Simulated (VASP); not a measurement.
# Er2O (Fm-3m) in VASP: notebook

Er2O is run at these levels: PBE; tasks: single point, relaxation of cell and atoms.

All numbers are computed with VASP 6.6.1; they aren't measurements. Logs are shortened: lines on timing, memory, paths and dates and some standing lists are left out, and cuts for length are marked.

## (1) The cell of the first run

Symmetry: Fm-3m, No. 225, cubic system. Conventional cell: a = 6.015 Å, b = 6.015 Å, c = 6.015 Å, α = 90.00°, β = 90.00°, γ = 90.00°. Er (site symmetry -43m) has 4 O at 2.60 Å and 6 Er at 3.01 Å within 3.4 Å. O (site symmetry m-3m) has 8 Er at 2.60 Å within 3.4 Å.

The cell was built from a structure type or drawn by symmetry, and may not be a known phase.

## (2) Single point, PBE

INCAR reads:

```
PREC     = Accurate       # precision mode
ENCUT    = 600            # plane-wave cutoff, eV
EDIFF    = 1E-6           # SCF threshold, eV
ISMEAR   = 0              # smearing method
SIGMA    = 0.1            # smearing width, eV
LREAL    = F              # projectors in reciprocal space
LASPH    = T              # aspherical terms in the spheres
NELM     = 200            # most SCF steps
ALGO     = Normal         # electronic algorithm
ISIF     = 2              # what is computed and relaxed
LWAVE    = F              # write WAVECAR
LCHARG   = F              # write CHGCAR
GGA      = PE             # functional
NBANDS   = 19             # bands
GGA_COMPAT= F            
LMAXMIX  = 6              # l up to which the mixer works
```

KPOINTS reads:

```
Automatic mesh
0
Gamma
  6 6 6
```

POSCAR reads:

```
Er2O
1.0
    0.0000000000      3.0075719155      3.0075719155
    3.0075719155      0.0000000000      3.0075719155
    3.0075719155      3.0075719155      0.0000000000
Er O
2 1
Direct
    0.7500000000      0.7500000000      0.7500000000
    0.2500000000      0.2500000000      0.2500000000
    0.5000000000      0.5000000000      0.5000000000
```

Potentials or basis: VASP PAW PBE potentials, release 64 (Er_3, O), 4f in core.

Started as:

```bash
$ cat potpaw_PBE.64/Er_3/POTCAR potpaw_PBE.64/O/POTCAR > POTCAR
$ mpirun -np 1 vasp_std > vasp.out
```

OUTCAR:

```text
PREC = Accurate
   ENCUT = 600
   EDIFF = 1E-6
   ISMEAR = 0
   LREAL = F
   LASPH = T
   NELM = 200
   ISIF = 2
   GGA = PE

 ion  position               nearest neighbor table
   1  0.750  0.750  0.750-   3 2.60   3 2.60   3 2.60   3 2.60   2 3.01   2 3.01   2 3.01   2 3.01
                             2 3.01   2 3.01
   2  0.250  0.250  0.250-   3 2.60   3 2.60   3 2.60   3 2.60   1 3.01   1 3.01   1 3.01   1 3.01
                             1 3.01   1 3.01
   3  0.500  0.500  0.500-   2 2.60   2 2.60   2 2.60   1 2.60   2 2.60   1 2.60   1 2.60   1 2.60

  LATTYP: Found a face centered cubic cell.
 ALAT       =     6.0151438310

  Lattice vectors:

 A1 = (   0.0000000000,   3.0075719155,   3.0075719155)
 A2 = (   3.0075719155,   0.0000000000,   3.0075719155)
 A3 = (   3.0075719155,   3.0075719155,   0.0000000000)

Analysis of symmetry for initial positions (statically):
=====================================================================
 Subroutine PRICEL returns:
 Original cell was already a primitive cell.

 Routine SETGRP: Setting up the symmetry group for a
 face centered cubic supercell.

 Subroutine GETGRP returns: Found 48 space group operations
 (whereof 48 operations were pure point group operations)
 out of a pool of 48 trial point group operations.

The static configuration has the point symmetry O_h .

Analysis of symmetry for dynamics (positions and initial velocities):
=====================================================================
 Subroutine PRICEL returns:
 Original cell was already a primitive cell.

 Routine SETGRP: Setting up the symmetry group for a
 face centered cubic supercell.

 Subroutine GETGRP returns: Found 48 space group operations
 (whereof 48 operations were pure point group operations)
 out of a pool of 48 trial point group operations.

The dynamic configuration has the point symmetry O_h .

 Subroutine INISYM returns: Found 48 space group operations
 (whereof 48 operations are pure point group operations),
 and found     1 'primitive' translations

----------------------------------------------------------------------------------------

                                     Primitive cell

  volume of cell :      54.4099

  direct lattice vectors                    reciprocal lattice vectors
     0.000000000  3.007571915  3.007571915    -0.166247064  0.166247064  0.166247064
     3.007571915  0.000000000  3.007571915     0.166247064 -0.166247064  0.166247064
     3.007571915  3.007571915  0.000000000     0.166247064  0.166247064 -0.166247064

[... 76 lines left out ...]
   EDIFF  = 0.1E-05   stopping-criterion for ELM
   LREAL  =      F    real-space projection
   EDIFFG = 0.1E-04   stopping-criterion for IOM
   NSW    =      0    number of steps for IOM
   IBRION =     -1    ionic relax: 0-MD 1-quasi-New 2-CG
   NFREE  =      0    steps in history (QN), initial steepest desc. (CG)
   ISIF   =      2    stress and relaxation
   ISYM   =      2    0-nonsym 1-usesym 2-fastsym
   POTIM  = 0.5000    time-step for ionic-motion
   TEBEG  =    0.0;   TEEND  =   0.0 temperature during run
   PSTRESS=    0.0 pullay stress
   NELECT =      24.0000    total number of electrons
   NUPDOWN=      -1.0000    fix difference up-down
   EMIN   =  10.00;   EMAX   =-10.00  energy-range for DOS
   EFERMI =   0.00;   METHOD = LEGACY
   ISMEAR =     0;   SIGMA  =   0.10  broadening in eV -4-tet -1-fermi 0-gaus
   EFERMI_NEDOS =   21; number of points for ismear=-14 and -15
   IALGO  =     38    algorithm
   IMIX   =      4    mixing-type and parameters
     AMIX     =   0.40;   BMIX     =  1.00
     AMIX_MAG =   1.60;   BMIX_MAG =  1.00
  volume/ion in A,a.u.               =      18.14       122.39
  Fermi-wavevector in a.u.,A,eV,Ry     =   1.246195  2.354966 21.129864  1.553001
  Thomas-Fermi vector in A             =   2.380383
   LORBIT       =      0    0 simple, 1 ext, 2 COOP (PROOUT), +10 PAW based schemes
   GGA     = PE    functional components
   LHFCALC =     F    Hartree Fock is set to
   AEXX    =    0.0000 exact exchange contribution
   IVDW    =     0    specifies the selected vdW correction
   LEPSILON=     F    determine dielectric tensor
   LRPA    =     F    only Hartree local field effects (RPA)
 non-spin polarized calculation
 Gauss-broadening in eV      SIGMA  =   0.10
  energy-cutoff  :      600.00
  volume of cell :       54.41
 maximum number of plane-waves:      1837
 NGX is ok and might be reduce to    36
   NGX = 17   NGY = 17   NGZ = 17

 number of electron      24.0000001 magnetization

 Free energy of the ion-electron system (eV)
  ---------------------------------------------------
  ext. energy  EPLUGINS =         0.00000000
  ---------------------------------------------------
  free energy    TOTEN  =       -16.61144424 eV

  energy without entropy =      -16.59331075  energy(sigma->0) =      -16.60237749

 E-fermi :   4.9484     XC(G=0): -11.0577

 val. band max:        4.9097831250   @ k =   0.5000   0.3333   0.0000
 cond. band min:       4.9793508713   @ k =   0.3333   0.0000   0.0000
 fundamental gap:      0.0695677463
 Fermi energy:         4.9484061721

 k-point     1 :       0.0000    0.0000    0.0000
  band No.  band energies     occupation
      1     -20.4312      2.00000
      2     -20.4312      2.00000
      3     -20.4312      2.00000
      4     -19.5269      2.00000
      5     -19.5269      2.00000
      6     -19.5269      2.00000
[... 329 lines left out ...]
      6     -19.3110      2.00000
[... 11 lines left out ...]
     18       9.4646      0.00000
     19      10.4511      0.00000

------------------------ aborting loop because EDIFF is reached ----------------------------------------

  FORCE on cell =-STRESS in cart. coord.  units (eV):
  Direction    XX          YY          ZZ          XY          YZ          ZX
  --------------------------------------------------------------------------------------
  -------------------------------------------------------------------------------------
  Total        0.0414741      0.0414741      0.0414741     -0.0000000     -0.0000000      0.0000000
  in kB        1.2212632      1.2212632      1.2212632     -0.0000000     -0.0000000      0.0000000
  external PRESSURE =       1.2212632 kB  Pullay stress =       0.0000000 kB

 VOLUME and BASIS-vectors are now :
 -----------------------------------------------------------------------------
  energy-cutoff  :      600.00
  volume of cell :       54.41
      direct lattice vectors                 reciprocal lattice vectors
     0.000000000  3.007571915  3.007571915    -0.166247064  0.166247064  0.166247064
     3.007571915  0.000000000  3.007571915     0.166247064 -0.166247064  0.166247064
     3.007571915  3.007571915  0.000000000     0.166247064  0.166247064 -0.166247064

 POSITION                                       TOTAL-FORCE (eV/Angst)
 -----------------------------------------------------------------------------------
      4.51136      4.51136      4.51136         0.000000     -0.000000      0.000000
      1.50379      1.50379      1.50379         0.000000      0.000000      0.000000
      3.00757      3.00757      3.00757        -0.000000      0.000000     -0.000000
 -----------------------------------------------------------------------------------
    total drift:                                0.000000      0.000000      0.000000

  FREE ENERGIE OF THE ION-ELECTRON SYSTEM (eV)
  ---------------------------------------------------
  free  energy   TOTEN  =       -16.6114442397 eV

  energy  without entropy=      -16.5933107497  energy(sigma->0) =      -16.60237749
```

OSZICAR:

```text
N       E                     dE             d eps       ncg     rms          rms(c)
DAV:   1     0.137028782146E+03    0.13703E+03   -0.12028E+04   950   0.149E+03
DAV:   2    -0.385246279083E+01   -0.14088E+03   -0.13587E+03  1057   0.605E+02
DAV:   3    -0.170244570474E+02   -0.13172E+02   -0.12502E+02  1056   0.176E+02
DAV:   4    -0.175409795800E+02   -0.51652E+00   -0.50488E+00  1034   0.252E+01
DAV:   5    -0.175500450262E+02   -0.90654E-02   -0.90371E-02  1087   0.259E+00    0.230E+01
DAV:   6    -0.167446341157E+02    0.80541E+00   -0.10087E+01  1040   0.197E+01    0.183E+01
DAV:   7    -0.165920149894E+02    0.15262E+00   -0.15019E+00  1080   0.705E+00    0.112E+01
DAV:   8    -0.166130060628E+02   -0.20991E-01   -0.13454E-01   984   0.458E+00    0.110E+00
DAV:   9    -0.166115373014E+02    0.14688E-02   -0.10134E-02  1024   0.832E-01    0.296E-01
DAV:  10    -0.166114545220E+02    0.82779E-04   -0.11695E-03  1160   0.350E-01    0.595E-02
DAV:  11    -0.166114454007E+02    0.91214E-05   -0.85357E-05   944   0.800E-02    0.171E-02
DAV:  12    -0.166114441846E+02    0.12160E-05   -0.92506E-06   952   0.341E-02    0.513E-03
DAV:  13    -0.166114442397E+02   -0.55067E-07   -0.43116E-07   439   0.927E-03
   1 F= -.16611444E+02 E0= -.16602377E+02  d E =-.181335E-01
```

stdout:

```text
POSCAR found type information on POSCAR ErO
 POSCAR found :  2 types and       3 ions
 scaLAPACK will be used
 LDA part: xc-table for (Slater+PW92), standard interpolation
 POSCAR, INCAR and KPOINTS ok, starting setup
 FFT: planning ... GRIDC
 FFT: planning ... GRID_SOFT
 FFT: planning ... GRID
 WAVECAR not read
 entering main loop
```

It took 23 s on 1 thread of Intel Xeon Platinum 8375C at 2.90GHz (Ice Lake), shared host; peak memory 0.2 GiB.

What came out:

```
Free energy            : -16.6114 eV
Pressure               : 0.1 GPa
Band gap on the k mesh : zero (bands 12 and 13 overlap by 2.35 eV)
```

Caveat: spin-orbit coupling is left out, which moves the levels of the heavy elements; the 4f electrons are frozen in the core, so they carry no moment and show no levels; the run has no spin polarisation. Spin polarisation is off, so any magnetic state and its effect on volume and gap are missing.

(Continued in part 2 of 2.)
